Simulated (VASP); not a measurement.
# PbSe (Fm-3m) in VASP: a series of runs

PbSe is run at these levels: LDA; tasks: single point, relaxation of cell and atoms.

All numbers are computed with VASP 6.6.1; they aren't measurements. Logs are shortened: lines on timing, memory, paths and dates and some standing lists are left out, and cuts for length are marked.

### Step 1. The cell of the first run

It takes space group Fm-3m (No. 225, cubic). The conventional cell has a = 6.042 Å, b = 6.042 Å, c = 6.042 Å, α = 90.00°, β = 90.00°, γ = 90.00°. Within 4.0 Å of Pb (site symmetry m-3m) lie 6 Se at 3.02 Å. Se (site symmetry m-3m) has 6 Pb at 3.02 Å within 4.0 Å.

### Step 2. Single point, LDA

Input file INCAR:

```
  PREC = Accurate
  ENCUT = 500
  EDIFF = 1E-6
  ISMEAR = -1
  SIGMA = 0.05
  LREAL = False
  LASPH = True
  NELM = 120
  ALGO = Normal
  ISIF = 2
  LWAVE = False
  LCHARG = True
  GGA = CA
  LELF = True
  LVHAR = True
  NBANDS = 17
  GGA_COMPAT = False
```

Input file KPOINTS:

```
regular mesh
0
Gamma
  12 12 12
```

Input file POSCAR:

```
PbSe
1.0
    0.0000000000      3.0207873187      3.0207873187
    3.0207873187      0.0000000000      3.0207873187
    3.0207873187      3.0207873187      0.0000000000
Pb Se
1 1
Direct
    0.0000000000      0.0000000000      0.0000000000
    0.5000000000      0.5000000000      0.5000000000
```

Potentials or basis: VASP PAW LDA potentials, release 64 (Pb_d, Se).

Run with:

```bash
> cat potpaw_LDA.64/Pb_d/POTCAR potpaw_LDA.64/Se/POTCAR > POTCAR
> mpirun -np 1 vasp_std > vasp.out
```

OUTCAR:

```text
PREC = Accurate
   ENCUT = 500
   EDIFF = 1E-6
   ISMEAR = -1
   LREAL = False
   LASPH = True
   NELM = 120
   ISIF = 2
   GGA = CA

 ion  position               nearest neighbor table
   1  0.000  0.000  0.000-   2 3.02   2 3.02   2 3.02   2 3.02   2 3.02   2 3.02
   2  0.500  0.500  0.500-   1 3.02   1 3.02   1 3.02   1 3.02   1 3.02   1 3.02

  LATTYP: Found a face centered cubic cell.
 ALAT       =     6.0415746374

  Lattice vectors:

 A1 = (   0.0000000000,   3.0207873187,   3.0207873187)
 A2 = (   3.0207873187,   0.0000000000,   3.0207873187)
 A3 = (   3.0207873187,   3.0207873187,   0.0000000000)

Analysis of symmetry for initial positions (statically):
=====================================================================
 Subroutine PRICEL returns:
 Original cell was already a primitive cell.

 Routine SETGRP: Setting up the symmetry group for a
 face centered cubic supercell.

 Subroutine GETGRP returns: Found 48 space group operations
 (whereof 48 operations were pure point group operations)
 out of a pool of 48 trial point group operations.

The static configuration has the point symmetry O_h .

Analysis of symmetry for dynamics (positions and initial velocities):
=====================================================================
 Subroutine PRICEL returns:
 Original cell was already a primitive cell.

 Routine SETGRP: Setting up the symmetry group for a
 face centered cubic supercell.

 Subroutine GETGRP returns: Found 48 space group operations
 (whereof 48 operations were pure point group operations)
 out of a pool of 48 trial point group operations.

The dynamic configuration has the point symmetry O_h .

 Subroutine INISYM returns: Found 48 space group operations
 (whereof 48 operations are pure point group operations),
 and found     1 'primitive' translations

----------------------------------------------------------------------------------------

                                     Primitive cell

  volume of cell :      55.1303

  direct lattice vectors                    reciprocal lattice vectors
     0.000000000  3.020787319  3.020787319    -0.165519763  0.165519763  0.165519763
     3.020787319  0.000000000  3.020787319     0.165519763 -0.165519763  0.165519763
     3.020787319  3.020787319  0.000000000     0.165519763  0.165519763 -0.165519763

  length of vectors
     4.272038395  4.272038395  4.272038395     0.286688639  0.286688639  0.286688639

  position of ions in fractional coordinates (direct lattice)
     0.000000000  0.000000000  0.000000000
     0.500000000  0.500000000  0.500000000

  ion indices of the primitive-cell ions
   primitive index   ion index
                 1           1
                 2           2

----------------------------------------------------------------------------------------

 KPOINTS: regular mesh

Automatic generation of k-mesh.
 Grid dimensions read from file:
 generate k-points for:   12   12   12

 Generating k-lattice:

  Cartesian coordinates                     Fractional coordinates (reciprocal lattice)
    -0.013793314  0.013793314  0.013793314     0.083333333  0.000000000  0.000000000
     0.013793314 -0.013793314  0.013793314     0.000000000  0.083333333  0.000000000
     0.013793314  0.013793314 -0.013793314     0.000000000  0.000000000  0.083333333

  Length of vectors
     0.023890720  0.023890720  0.023890720

  Shift w.r.t. Gamma in fractional coordinates (k-lattice)
     0.000000000  0.000000000  0.000000000

 Subroutine IBZKPT returns following result:
 ===========================================

 Found     72 irreducible k-points:

 Following reciprocal coordinates:
            Coordinates               Weight
  0.000000  0.000000  0.000000      1.000000
  0.083333  0.000000  0.000000      8.000000
  0.166667  0.000000  0.000000      8.000000
  0.250000  0.000000  0.000000      8.000000
  0.333333  0.000000  0.000000      8.000000
  0.416667  0.000000  0.000000      8.000000
[... 16 lines left out ...]
  0.500000  0.166667  0.000000     24.000000
 -0.416667  0.166667  0.000000     24.000000
 [... further k-points ...]
   k-points           NKPTS =     72   k-points in BZ     NKDIM =     72   number of bands    NBANDS=     17
   number of dos      NEDOS =    301   number of ions     NIONS =      2
   total plane-waves  NPLWV =  32768
   dimension x,y,z NGX =    32 NGY =   32 NGZ =   32
   dimension x,y,z NGXF=    64 NGYF=   64 NGZF=   64
   ions per type =               1   1
   NGX,Y,Z   is equivalent  to a cutoff of  12.45, 12.45, 12.45 a.u.
   NGXF,Y,Z  is equivalent  to a cutoff of  24.91, 24.91, 24.91 a.u.
 SYSTEM =  unknown system
   PREC   = accura    normal or accurate (medium, high low for compatibility)
   ISTART =      0    job   : 0-new  1-cont  2-samecut
   ICHARG =      2    charge: 1-file 2-atom 10-const
   ISPIN  =      1    spin polarized calculation?
   LNONCOLLINEAR =      F non collinear calculations
   LSORBIT =      F    spin-orbit coupling
   LASPH  =      T    aspherical Exc in radial PAW
   ENCUT  =  500.0 eV  36.75 Ry    6.06 a.u.   7.79  7.79  7.79*2*pi/ulx,y,z
   NELM   =    120;   NELMIN=  2; NELMDL= -5     # of ELM steps
   EDIFF  = 0.1E-05   stopping-criterion for ELM
   LREAL  =      F    real-space projection
   EDIFFG = 0.1E-04   stopping-criterion for IOM
   NSW    =      0    number of steps for IOM
   IBRION =     -1    ionic relax: 0-MD 1-quasi-New 2-CG
   NFREE  =      0    steps in history (QN), initial steepest desc. (CG)
   ISIF   =      2    stress and relaxation
   ISYM   =      2    0-nonsym 1-usesym 2-fastsym
   POTIM  = 0.5000    time-step for ionic-motion
   TEBEG  =    0.0;   TEEND  =   0.0 temperature during run
   PSTRESS=    0.0 pullay stress
   NELECT =      20.0000    total number of electrons
   NUPDOWN=      -1.0000    fix difference up-down
   EMIN   =  10.00;   EMAX   =-10.00  energy-range for DOS
   EFERMI =   0.00;   METHOD = LEGACY
   ISMEAR =    -1;   SIGMA  =   0.05  broadening in eV -4-tet -1-fermi 0-gaus
   EFERMI_NEDOS =   21; number of points for ismear=-14 and -15
   IALGO  =     38    algorithm
   IMIX   =      4    mixing-type and parameters
     AMIX     =   0.40;   BMIX     =  1.00
     AMIX_MAG =   1.60;   BMIX_MAG =  1.00
  volume/ion in A,a.u.               =      27.57       186.02
  Fermi-wavevector in a.u.,A,eV,Ry     =   1.167584  2.206413 18.548165  1.363252
  Thomas-Fermi vector in A             =   2.304082
   LORBIT       =      0    0 simple, 1 ext, 2 COOP (PROOUT), +10 PAW based schemes
   GGA     = CA    functional components
   LHFCALC =     F    Hartree Fock is set to
   AEXX    =    0.0000 exact exchange contribution
   IVDW    =     0    specifies the selected vdW correction
   LEPSILON=     F    determine dielectric tensor
   LRPA    =     F    only Hartree local field effects (RPA)
 non-spin polarized calculation
  energy-cutoff  :      500.00
  volume of cell :       55.13
 maximum number of plane-waves:      1424
   NGX = 15   NGY = 15   NGZ = 15

 number of electron      20.0000005 magnetization

 Free energy of the ion-electron system (eV)
  ---------------------------------------------------
  ext. energy  EPLUGINS =         0.00000000
  ---------------------------------------------------
  free energy    TOTEN  =        -9.45701435 eV

  energy without entropy =       -9.45668884  energy(sigma->0) =       -9.45685160

 E-fermi :   5.4645     XC(G=0): -10.0229

 val. band max:        5.4513932401   @ k =   0.5000   0.0000   0.0000
 cond. band min:       5.4772740181   @ k =   0.5000   0.0000   0.0000
 fundamental gap:      0.0258807780
 Fermi energy:         5.4644866465

 k-point     1 :       0.0000    0.0000    0.0000
  band No.  band energies     occupation
      1     -11.4416      2.00000
      2     -11.4416      2.00000
      3     -11.4375      2.00000
      4     -11.4375      2.00000
      5     -11.4375      2.00000
      6      -8.5431      2.00000
[... 9 lines left out ...]
     16      11.8043      0.00000
     17      13.3110      0.00000

 k-point     2 :       0.0833    0.0000    0.0000
  band No.  band energies     occupation
      1     -11.4432      2.00000
      2     -11.4432      2.00000
      3     -11.4372      2.00000
      4     -11.4352      2.00000
      5     -11.4352      2.00000
      6      -8.4858      2.00000
[... 9 lines left out ...]
     16      11.9748      0.00000
     17      13.9904      0.00000

 k-point     3 :       0.1667    0.0000    0.0000
  band No.  band energies     occupation
      1     -11.4485      2.00000
      2     -11.4485      2.00000
      3     -11.4365      2.00000
      4     -11.4282      2.00000
      5     -11.4282      2.00000
      6      -8.3194      2.00000
[... 9 lines left out ...]
     16      12.4027      0.00000
     17      15.2506      0.00000

 k-point     4 :       0.2500    0.0000    0.0000
  band No.  band energies     occupation
      1     -11.4559      2.00000
      2     -11.4559      2.00000
      3     -11.4358      2.00000
      4     -11.4184      2.00000
      5     -11.4184      2.00000
      6      -8.0626      2.00000
[... 9 lines left out ...]
     16      13.0471      0.00000
     17      16.6585      0.00000
[... 343 lines left out ...]
      1     -11.5002      2.00000
      2     -11.4501      2.00000
      3     -11.4372      2.00000
      4     -11.4099      2.00000
      5     -11.3984      2.00000
      6      -7.4832      2.00000
[... 9 lines left out ...]
     16      15.6868      0.00000
     17      16.4781      0.00000

 k-point    23 :       0.5000    0.1667    0.0000
  band No.  band energies     occupation
      1     -11.5013      2.00000
      2     -11.4567      2.00000
      3     -11.4321      2.00000
      4     -11.4082      2.00000
      5     -11.3961      2.00000
      6      -7.2715      2.00000
[... 9 lines left out ...]
     16      15.7714      0.00000
     17      16.1473      0.00000

 k-point    24 :      -0.4167    0.1667    0.0000
  band No.  band energies     occupation
      1     -11.4957      2.00000
      2     -11.4612      2.00000
      3     -11.4286      2.00000
      4     -11.4079      2.00000
      5     -11.3990      2.00000
      6      -7.2399      2.00000
[... 9 lines left out ...]
     16      14.7540      0.00000
     17      16.8404      0.00000

 [... further k-points ...]

------------------------ aborting loop because EDIFF is reached ----------------------------------------

  FORCE on cell =-STRESS in cart. coord.  units (eV):
  Direction    XX          YY          ZZ          XY          YZ          ZX
  --------------------------------------------------------------------------------------
  -------------------------------------------------------------------------------------
  Total        0.0396561      0.0396561      0.0396561      0.0000000      0.0000000      0.0000000
  in kB        1.1524716      1.1524716      1.1524716      0.0000000      0.0000000      0.0000000
  external PRESSURE =       1.1524716 kB  Pullay stress =       0.0000000 kB

 VOLUME and BASIS-vectors are now :
 -----------------------------------------------------------------------------
  energy-cutoff  :      500.00
  volume of cell :       55.13
      direct lattice vectors                 reciprocal lattice vectors
     0.000000000  3.020787319  3.020787319    -0.165519763  0.165519763  0.165519763
     3.020787319  0.000000000  3.020787319     0.165519763 -0.165519763  0.165519763
     3.020787319  3.020787319  0.000000000     0.165519763  0.165519763 -0.165519763

 POSITION                                       TOTAL-FORCE (eV/Angst)
 -----------------------------------------------------------------------------------
      0.00000      0.00000      0.00000         0.000000     -0.000000      0.000000
      3.02079      3.02079      3.02079        -0.000000      0.000000     -0.000000
 -----------------------------------------------------------------------------------
    total drift:                                0.000000     -0.000000     -0.000000

  FREE ENERGIE OF THE ION-ELECTRON SYSTEM (eV)
  ---------------------------------------------------
  free  energy   TOTEN  =        -9.4570143519 eV

  energy  without entropy=       -9.4566888426  energy(sigma->0) =       -9.45685160
```

It took 39 s on 1 thread of Intel Xeon 8481C, shared host; peak memory 0.2 GiB.

What came out:

```yaml
Free_energy: -9.4570 eV
Pressure: 0.1 GPa
Band_gap_on_the_k_mesh: 0.03 eV
```

Caveat: spin-orbit coupling is left out, which moves the levels of the heavy elements. A k mesh can miss the band edges.

### Step 3. Relaxation of cell and atoms, LDA

This run uses another cell than the first one, of 28.67 Å³/atom.

Input file INCAR:

```
SYSTEM = PbSe
PREC = Accurate
ENCUT = 500
EDIFF = 1E-7
ISMEAR = -1
SIGMA = 0.05
LREAL = .FALSE.
LASPH = .TRUE.
NELM = 120
ALGO = Normal
ISIF = 3
LWAVE = .FALSE.
LCHARG = .FALSE.
GGA = CA
IBRION = 2
NSW = 100
EDIFFG = -0.002
GGA_COMPAT = .FALSE.
NELMIN = 4
```

Input file KPOINTS:

```
Automatic mesh
0
G
  12 12 12
  0 0 0
```

Input file POSCAR:

```
PbSe
1.0
    0.0000000000      3.0606500000      3.0606500000
    3.0606500000      0.0000000000      3.0606500000
    3.0606500000      3.0606500000      0.0000000000
Pb Se
1 1
Direct
    0.0000000000      0.0000000000      0.0000000000
    0.5000000000      0.5000000000      0.5000000000
```

Potentials or basis: VASP PAW LDA potentials, release 64 (Pb_d, Se).

Run with:

```bash
> cat potpaw_LDA.64/Pb_d/POTCAR potpaw_LDA.64/Se/POTCAR > POTCAR
> mpirun -np 1 vasp_std > vasp.out
```

Wall time 79 s (1 thread of Intel Xeon 8481C, shared host); peak memory 0.2 GiB.

It converged, with:

```
Free energy                           : -9.4577 eV
Relaxed volume                        : 27.62 Å³/atom
Relaxed cell                          : a = 4.275 Å, b = 4.275 Å, c = 4.275 Å, α = 60.00°, β = 60.00°, γ = 60.00°
Space group after relaxing (to 0.1 Å) : Fm-3m (No. 225)
Energy gained by relaxing             : 6.7 meV/atom
Ionic steps                           : 3
Pressure after relaxing               : 0.0 GPa
Band gap on the k mesh                : 0.03 eV
```

Step by step:
```tsv
step	energy change (eV)	largest force (eV/Å)	pressure (GPa)	volume (Å³)
1	0.0000	0.0000	-1.99	57.34
2	-0.0113	0.0000	0.89	54.43
3	-0.0135	0.0000	0.00	55.24
```

Final structure:
```
Pb Se
1.0
     0.00000    3.02287    3.02287
     3.02287    0.00000    3.02287
     3.02287    3.02287    0.00000
Pb Se
1 1
Direct
  0.00000 0.00000 0.00000
  0.50000 0.50000 0.50000
```

Levels at points of the mesh, in eV from the valence-band top:
```tsv
k point	band 6	band 7	band 8	band 9	band 10	band 11	band 12	band 13	band 14
(0.00, 0.00, 0.00)	-13.97	-6.36	-2.08	-2.08	-2.08	4.65	4.65	4.65	6.36
(0.50, 0.00, 0.00)	-12.81	-9.12	-1.62	-1.62	0.00	0.03	1.49	1.49	8.42
(0.50, 0.50, 0.00)	-12.37	-7.55	-5.37	-3.52	-3.52	3.42	5.62	5.62	6.07
```

Caveat: spin-orbit coupling is left out, which moves the levels of the heavy elements.
